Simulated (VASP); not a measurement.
# GaAs (F-43m) in VASP: notebook

The runs below take GaAs through single point, with PBE+D3(BJ).

Program: VASP 6.6.1. These are calculated values, not measurements. Logs are shortened: lines on timing, memory, paths and dates and some standing lists are left out, and cuts for length are marked.

### Step 1. The cell of the first run

The structure is cubic, space group F-43m (No. 216). Conventional cell: a = 5.656 Å, b = 5.656 Å, c = 5.656 Å, α = 90.00°, β = 90.00°, γ = 90.00°. Within 3.2 Å of Ga (site symmetry -43m) lie 4 As at 2.45 Å. Within 3.2 Å of As (site symmetry -43m) lie 4 Ga at 2.45 Å.

### Step 2. Single point, PBE+D3(BJ)

Contents of INCAR:

```
ALGO = Normal ; EDIFF = 1E-6
ENCUT = 500 ; GGA = PE
GGA_COMPAT = False ; ISIF = 2
ISMEAR = 0 ; IVDW = 12
LASPH = True ; LCHARG = True
LELF = True ; LREAL = False
LVHAR = True ; LWAVE = False
NBANDS = 16 ; NELM = 120
PREC = Accurate ; SIGMA = 0.05
```

Contents of KPOINTS:

```
k-points
0
Gamma
  6 6 6
```

Contents of POSCAR:

```
GaAs
1.0
    0.0000000000      2.8277979403      2.8277979403
    2.8277979403      0.0000000000      2.8277979403
    2.8277979403      2.8277979403      0.0000000000
Ga As
1 1
Direct
    0.0000000000      0.0000000000      0.0000000000
    0.2500000000      0.2500000000      0.2500000000
```

Potentials or basis: VASP PAW PBE potentials, release 64 (Ga_d, As).

Run with:

```
$ cat potpaw_PBE.64/Ga_d/POTCAR potpaw_PBE.64/As/POTCAR > POTCAR
$ mpirun -np 1 vasp_std > vasp.out
```

OUTCAR:

```text
EDIFF = 1E-6
   ENCUT = 500
   GGA = PE
   ISIF = 2
   ISMEAR = 0
   IVDW = 12
   LASPH = True
   LREAL = False
   NELM = 120
   PREC = Accurate
 IVDW          = 12

 ion  position               nearest neighbor table
   1  0.000  0.000  0.000-   2 2.45   2 2.45   2 2.45   2 2.45
   2  0.250  0.250  0.250-   1 2.45   1 2.45   1 2.45   1 2.45

  LATTYP: Found a face centered cubic cell.
 ALAT       =     5.6555958806

  Lattice vectors:

 A1 = (   0.0000000000,   2.8277979403,   2.8277979403)
 A2 = (   2.8277979403,   0.0000000000,   2.8277979403)
 A3 = (   2.8277979403,   2.8277979403,   0.0000000000)

Analysis of symmetry for initial positions (statically):
=====================================================================
 Subroutine PRICEL returns:
 Original cell was already a primitive cell.

 Routine SETGRP: Setting up the symmetry group for a
 face centered cubic supercell.

 Subroutine GETGRP returns: Found 24 space group operations
 (whereof 24 operations were pure point group operations)
 out of a pool of 48 trial point group operations.

The static configuration has the point symmetry T_d .

Analysis of symmetry for dynamics (positions and initial velocities):
=====================================================================
 Subroutine PRICEL returns:
 Original cell was already a primitive cell.

 Routine SETGRP: Setting up the symmetry group for a
 face centered cubic supercell.

 Subroutine GETGRP returns: Found 24 space group operations
 (whereof 24 operations were pure point group operations)
 out of a pool of 48 trial point group operations.

The dynamic configuration has the point symmetry T_d .

 Subroutine INISYM returns: Found 24 space group operations
 (whereof 24 operations are pure point group operations),
 and found     1 'primitive' translations

----------------------------------------------------------------------------------------

                                     Primitive cell

  volume of cell :      45.2246

  direct lattice vectors                    reciprocal lattice vectors
     0.000000000  2.827797940  2.827797940    -0.176816028  0.176816028  0.176816028
     2.827797940  0.000000000  2.827797940     0.176816028 -0.176816028  0.176816028
     2.827797940  2.827797940  0.000000000     0.176816028  0.176816028 -0.176816028

  length of vectors
     3.999110199  3.999110199  3.999110199     0.306254344  0.306254344  0.306254344

  position of ions in fractional coordinates (direct lattice)
     0.000000000  0.000000000  0.000000000
     0.250000000  0.250000000  0.250000000

  ion indices of the primitive-cell ions
   primitive index   ion index
                 1           1
                 2           2

----------------------------------------------------------------------------------------

 KPOINTS: k-points

Automatic generation of k-mesh.
 Grid dimensions read from file:
 generate k-points for:    6    6    6

 Generating k-lattice:

  Cartesian coordinates                     Fractional coordinates (reciprocal lattice)
    -0.029469338  0.029469338  0.029469338     0.166666667  0.000000000  0.000000000
     0.029469338 -0.029469338  0.029469338     0.000000000  0.166666667  0.000000000
     0.029469338  0.029469338 -0.029469338     0.000000000  0.000000000  0.166666667

  Length of vectors
     0.051042391  0.051042391  0.051042391

  Shift w.r.t. Gamma in fractional coordinates (k-lattice)
     0.000000000  0.000000000  0.000000000

 Subroutine IBZKPT returns following result:
 ===========================================

 Found     16 irreducible k-points:

 Following reciprocal coordinates:
            Coordinates               Weight
  0.000000  0.000000  0.000000      1.000000
  0.166667  0.000000  0.000000      8.000000
  0.333333  0.000000  0.000000      8.000000
  0.500000  0.000000  0.000000      4.000000
  0.166667  0.166667  0.000000      6.000000
  0.333333  0.166667  0.000000     24.000000
[... 8 lines left out ...]
 -0.333333  0.333333  0.166667     24.000000
 -0.333333  0.500000  0.166667     12.000000
   k-points           NKPTS =     16   k-points in BZ     NKDIM =     16   number of bands    NBANDS=     16
   number of dos      NEDOS =    301   number of ions     NIONS =      2
   total plane-waves  NPLWV =  27000
   dimension x,y,z NGX =    30 NGY =   30 NGZ =   30
   dimension x,y,z NGXF=    60 NGYF=   60 NGZF=   60
   ions per type =               1   1
   NGX,Y,Z   is equivalent  to a cutoff of  12.47, 12.47, 12.47 a.u.
   NGXF,Y,Z  is equivalent  to a cutoff of  24.94, 24.94, 24.94 a.u.
 SYSTEM =  unknown system
   PREC   = accura    normal or accurate (medium, high low for compatibility)
   ISTART =      0    job   : 0-new  1-cont  2-samecut
   ICHARG =      2    charge: 1-file 2-atom 10-const
   ISPIN  =      1    spin polarized calculation?
   LNONCOLLINEAR =      F non collinear calculations
   LSORBIT =      F    spin-orbit coupling
   LASPH  =      T    aspherical Exc in radial PAW
   ENCUT  =  500.0 eV  36.75 Ry    6.06 a.u.   7.29  7.29  7.29*2*pi/ulx,y,z
   NELM   =    120;   NELMIN=  2; NELMDL= -5     # of ELM steps
   EDIFF  = 0.1E-05   stopping-criterion for ELM
   LREAL  =      F    real-space projection
   EDIFFG = 0.1E-04   stopping-criterion for IOM
   NSW    =      0    number of steps for IOM
   IBRION =     -1    ionic relax: 0-MD 1-quasi-New 2-CG
   NFREE  =      0    steps in history (QN), initial steepest desc. (CG)
   ISIF   =      2    stress and relaxation
   ISYM   =      2    0-nonsym 1-usesym 2-fastsym
   POTIM  = 0.5000    time-step for ionic-motion
   TEBEG  =    0.0;   TEEND  =   0.0 temperature during run
   PSTRESS=    0.0 pullay stress
   NELECT =      18.0000    total number of electrons
   NUPDOWN=      -1.0000    fix difference up-down
   EMIN   =  10.00;   EMAX   =-10.00  energy-range for DOS
   EFERMI =   0.00;   METHOD = LEGACY
   ISMEAR =     0;   SIGMA  =   0.05  broadening in eV -4-tet -1-fermi 0-gaus
   EFERMI_NEDOS =   21; number of points for ismear=-14 and -15
   IALGO  =     38    algorithm
   IMIX   =      4    mixing-type and parameters
     AMIX     =   0.40;   BMIX     =  1.00
     AMIX_MAG =   1.60;   BMIX_MAG =  1.00
  volume/ion in A,a.u.               =      22.61       152.60
  Fermi-wavevector in a.u.,A,eV,Ry     =   1.204224  2.275653 19.730564  1.450156
  Thomas-Fermi vector in A             =   2.339955
   LORBIT       =      0    0 simple, 1 ext, 2 COOP (PROOUT), +10 PAW based schemes
   GGA     = PE    functional components
   LHFCALC =     F    Hartree Fock is set to
   AEXX    =    0.0000 exact exchange contribution
   IVDW    =    12    specifies the selected vdW correction
   LEPSILON=     F    determine dielectric tensor
   LRPA    =     F    only Hartree local field effects (RPA)
 non-spin polarized calculation
 Gauss-broadening in eV      SIGMA  =   0.05
  energy-cutoff  :      500.00
  volume of cell :       45.22
 maximum number of plane-waves:      1167
 NGX is ok and might be reduce to    30

 number of electron      17.9999994 magnetization

 Free energy of the ion-electron system (eV)
  ---------------------------------------------------
  ext. energy  EPLUGINS =         0.00000000
  ---------------------------------------------------
  free energy    TOTEN  =        -8.22788229 eV

  energy without entropy =       -8.22788229  energy(sigma->0) =       -8.22788229

 E-fermi :   4.1457     XC(G=0):  -9.5790

 val. band max:        3.9310477264   @ k =   0.0000   0.0000   0.0000
 cond. band min:       4.4413579245   @ k =   0.0000   0.0000   0.0000
 fundamental gap:      0.5103101980
 Fermi energy:         4.1457350513

 k-point     1 :       0.0000    0.0000    0.0000
  band No.  band energies     occupation
      1     -10.8861      2.00000
      2     -10.8861      2.00000
      3     -10.8861      2.00000
      4     -10.8075      2.00000
      5     -10.8075      2.00000
      6      -8.7878      2.00000
[... 8 lines left out ...]
     15      14.0460      0.00000
     16      14.0460      0.00000

 k-point     2 :       0.1667    0.0000    0.0000
  band No.  band energies     occupation
      1     -10.9083      2.00000
      2     -10.8802      2.00000
      3     -10.8802      2.00000
      4     -10.8076      2.00000
      5     -10.8076      2.00000
      6      -8.4679      2.00000
[... 8 lines left out ...]
     15      12.9682      0.00000
     16      12.9682      0.00000

 k-point     3 :       0.3333    0.0000    0.0000
  band No.  band energies     occupation
      1     -10.9473      2.00000
      2     -10.8705      2.00000
      3     -10.8705      2.00000
      4     -10.8059      2.00000
      5     -10.8058      2.00000
      6      -7.6415      2.00000
[... 8 lines left out ...]
     15      13.5892      0.00000
     16      13.5892      0.00000

 k-point     4 :       0.5000    0.0000    0.0000
  band No.  band energies     occupation
      1     -10.9648      2.00000
      2     -10.8669      2.00000
      3     -10.8669      2.00000
      4     -10.8036      2.00000
      5     -10.8036      2.00000
      6      -7.0250      2.00000
[... 8 lines left out ...]
     15      15.7907      0.00000
     16      15.7907      0.00000

 k-point     5 :       0.1667    0.1667    0.0000
  band No.  band energies     occupation
      1     -10.9203      2.00000
      2     -10.8743      2.00000
      3     -10.8743      2.00000
      4     -10.8127      2.00000
      5     -10.8043      2.00000
      6      -8.3611      2.00000
[... 8 lines left out ...]
     15      13.5763      0.00000
     16      14.4929      0.00000

 k-point     6 :       0.3333    0.1667    0.0000
  band No.  band energies     occupation
      1     -10.9505      2.00000
      2     -10.8658      2.00000
      3     -10.8634      2.00000
      4     -10.8155      2.00000
      5     -10.8018      2.00000
      6      -7.6912      2.00000
[... 8 lines left out ...]
     15      14.6916      0.00000
     16      14.8429      0.00000

 k-point     7 :       0.5000    0.1667    0.0000
  band No.  band energies     occupation
      1     -10.9692      2.00000
      2     -10.8628      2.00000
      3     -10.8588      2.00000
      4     -10.8112      2.00000
      5     -10.8022      2.00000
      6      -6.8940      2.00000
[... 8 lines left out ...]
     15      15.4861      0.00000
     16      15.8116      0.00000

 k-point     8 :      -0.3333    0.1667    0.0000
  band No.  band energies     occupation
      1     -10.9625      2.00000
      2     -10.8641      2.00000
      3     -10.8626      2.00000
      4     -10.8078      2.00000
      5     -10.8062      2.00000
      6      -7.1199      2.00000
[... 8 lines left out ...]
     15      13.9422      0.00000
     16      15.6877      0.00000

 k-point     9 :      -0.1667    0.1667    0.0000
  band No.  band energies     occupation
      1     -10.9349      2.00000
      2     -10.8734      2.00000
      3     -10.8701      2.00000
      4     -10.8104      2.00000
      5     -10.8055      2.00000
      6      -7.9716      2.00000
[... 8 lines left out ...]
     15      13.8020      0.00000
     16      14.5515      0.00000

 k-point    10 :       0.3333    0.3333    0.0000
  band No.  band energies     occupation
      1     -10.9739      2.00000
      2     -10.8499      2.00000
      3     -10.8499      2.00000
      4     -10.8257      2.00000
      5     -10.7979      2.00000
      6      -7.2306      2.00000
[... 8 lines left out ...]
     15      15.8060      0.00000
     16      17.0027      0.00000

 k-point    11 :       0.5000    0.3333    0.0000
  band No.  band energies     occupation
      1     -10.9857      2.00000
      2     -10.8479      2.00000
      3     -10.8438      2.00000
      4     -10.8251      2.00000
      5     -10.7980      2.00000
      6      -6.5400      2.00000
[... 8 lines left out ...]
     15      16.1986      0.00000
     16      16.7984      0.00000

 k-point    12 :      -0.3333    0.3333    0.0000
  band No.  band energies     occupation
      1     -10.9784      2.00000
      2     -10.8561      2.00000
      3     -10.8490      2.00000
      4     -10.8156      2.00000
      5     -10.8042      2.00000
      6      -6.4760      2.00000
[... 8 lines left out ...]
     15      13.5850      0.00000
     16      18.1909      0.00000

 k-point    13 :       0.5000    0.5000    0.0000
  band No.  band energies     occupation
      1     -10.9963      2.00000
      2     -10.8373      2.00000
      3     -10.8373      2.00000
      4     -10.8329      2.00000
      5     -10.7947      2.00000
      6      -6.2850      2.00000
[... 8 lines left out ...]
     15      17.2722      0.00000
     16      17.2741      0.00000

 k-point    14 :       0.5000    0.3333    0.1667
  band No.  band energies     occupation
      1     -10.9707      2.00000
      2     -10.8592      2.00000
      3     -10.8524      2.00000
      4     -10.8178      2.00000
      5     -10.8015      2.00000
      6      -6.9794      2.00000
[... 8 lines left out ...]
     15      15.0438      0.00000
     16      17.0405      0.00000

 k-point    15 :      -0.3333    0.3333    0.1667
  band No.  band energies     occupation
      1     -10.9781      2.00000
      2     -10.8586      2.00000
      3     -10.8475      2.00000
      4     -10.8154      2.00000
      5     -10.8039      2.00000
      6      -6.4749      2.00000
[... 8 lines left out ...]
     15      16.0928      0.00000
     16      16.6417      0.00000

 k-point    16 :      -0.3333    0.5000    0.1667
  band No.  band energies     occupation
      1     -10.9870      2.00000
      2     -10.8505      2.00000
      3     -10.8413      2.00000
      4     -10.8223      2.00000
      5     -10.8004      2.00000
      6      -6.2419      2.00000
[... 8 lines left out ...]
     15      16.1317      0.00000
     16      17.2566      0.00000

------------------------ aborting loop because EDIFF is reached ----------------------------------------

 Edisp (eV)   -0.64899

 E8    (eV) :    -0.2898

  FORCE on cell =-STRESS in cart. coord.  units (eV):
  Direction    XX          YY          ZZ          XY          YZ          ZX
  --------------------------------------------------------------------------------------
  -------------------------------------------------------------------------------------
  Total       0.24882     0.24882     0.24882    -0.00000    -0.00000     0.00000
  in kB       8.81494     8.81494     8.81494    -0.00000    -0.00000     0.00000
  external pressure =        8.81 kB  Pullay stress =        0.00 kB

 VOLUME and BASIS-vectors are now :
 -----------------------------------------------------------------------------
  energy-cutoff  :      500.00
  volume of cell :       45.22
      direct lattice vectors                 reciprocal lattice vectors
     0.000000000  2.827797940  2.827797940    -0.176816028  0.176816028  0.176816028
     2.827797940  0.000000000  2.827797940     0.176816028 -0.176816028  0.176816028
     2.827797940  2.827797940  0.000000000     0.176816028  0.176816028 -0.176816028

 POSITION                                       TOTAL-FORCE (eV/Angst)
 -----------------------------------------------------------------------------------
      0.00000      0.00000      0.00000         0.000000      0.000000      0.000000
      1.41390      1.41390      1.41390        -0.000000     -0.000000     -0.000000
 -----------------------------------------------------------------------------------
    total drift:                               -0.000000     -0.000000     -0.000000

  FREE ENERGIE OF THE ION-ELECTRON SYSTEM (eV)
  ---------------------------------------------------
  free  energy   TOTEN  =        -8.8768752818 eV

  energy  without entropy=       -8.8768752818  energy(sigma->0) =       -8.87687528
```

Wall time 21 s (1 thread of Intel Xeon 8481C, shared host); peak memory 0.17 GiB.

Results:

| Quantity | Value |
| --- | --- |
| Free energy | -8.8769 eV |
| Pressure | 0.9 GPa |
| Band gap on the k mesh | 0.51 eV |
| Dispersion energy per atom | -0.324 eV |

Levels at points of the mesh, in eV from the valence-band top:
| k point | band 7 | band 8 | band 9 | band 10 | band 11 | band 12 |
| --- | --- | --- | --- | --- | --- | --- |
| (0.00, 0.00, 0.00) | 0.00 | 0.00 | 0.00 | 0.51 | 3.72 | 3.72 |
| (0.50, 0.00, 0.00) | -6.64 | -1.14 | -1.14 | 0.99 | 4.63 | 4.63 |
| (0.50, 0.50, 0.00) | -6.82 | -2.68 | -2.68 | 1.46 | 1.65 | 10.15 |

Caveat: semilocal functionals underestimate gaps, and a narrow one can read as zero.

### Step 3. Single point, PBE+D3(BJ)

This run uses another cell than the first one, of 22.84 Å³/atom.

Contents of INCAR:

```
ALGO = Normal
EDIFF = 1E-6
ENCUT = 500
GGA = PE
GGA_COMPAT = False
ISIF = 2
ISMEAR = 0
IVDW = 12
LASPH = True
LCHARG = True
LELF = True
LREAL = False
LVHAR = True
LWAVE = False
NBANDS = 16
NELM = 120
PREC = Accurate
SIGMA = 0.05
```

KPOINTS is that of step 2.

Contents of POSCAR:

```
GaAs
1.0
    0.0000000000      2.8373984809      2.8373984809
    2.8373984809      0.0000000000      2.8373984809
    2.8373984809      2.8373984809      0.0000000000
Ga As
1 1
Direct
    0.0000000000      0.0000000000      0.0000000000
    0.2500000000      0.2500000000      0.2500000000
```

Potentials or basis: VASP PAW PBE potentials, release 64 (Ga_d, As).

Run with:

```
$ cat potpaw_PBE.64/Ga_d/POTCAR potpaw_PBE.64/As/POTCAR > POTCAR
$ mpirun -np 1 vasp_std > vasp.out
```

Run time: 24 s. Hardware: 1 thread of Intel Xeon 8481C, shared host; peak memory 0.18 GiB.

Results (log left out):

| Property | Result |
| --- | --- |
| Free energy | -8.8784 eV |
| Pressure | 0.2 GPa |
| Band gap on the k mesh | 0.43 eV |
| Dispersion energy per atom | -0.321 eV |

Levels at points of the mesh, in eV from the valence-band top:
```tsv
k point	band 6	band 7	band 8	band 9	band 10	band 11	band 12	band 13
(0.00, 0.00, 0.00)	-12.65	0.00	0.00	0.00	0.43	3.72	3.72	3.72
(0.50, 0.00, 0.00)	-10.91	-6.58	-1.13	-1.13	0.96	4.63	4.63	7.74
(0.50, 0.50, 0.00)	-10.19	-6.77	-2.64	-2.64	1.48	1.66	10.07	10.07
```

Caveat: semilocal functionals underestimate gaps, and a narrow one can read as zero.
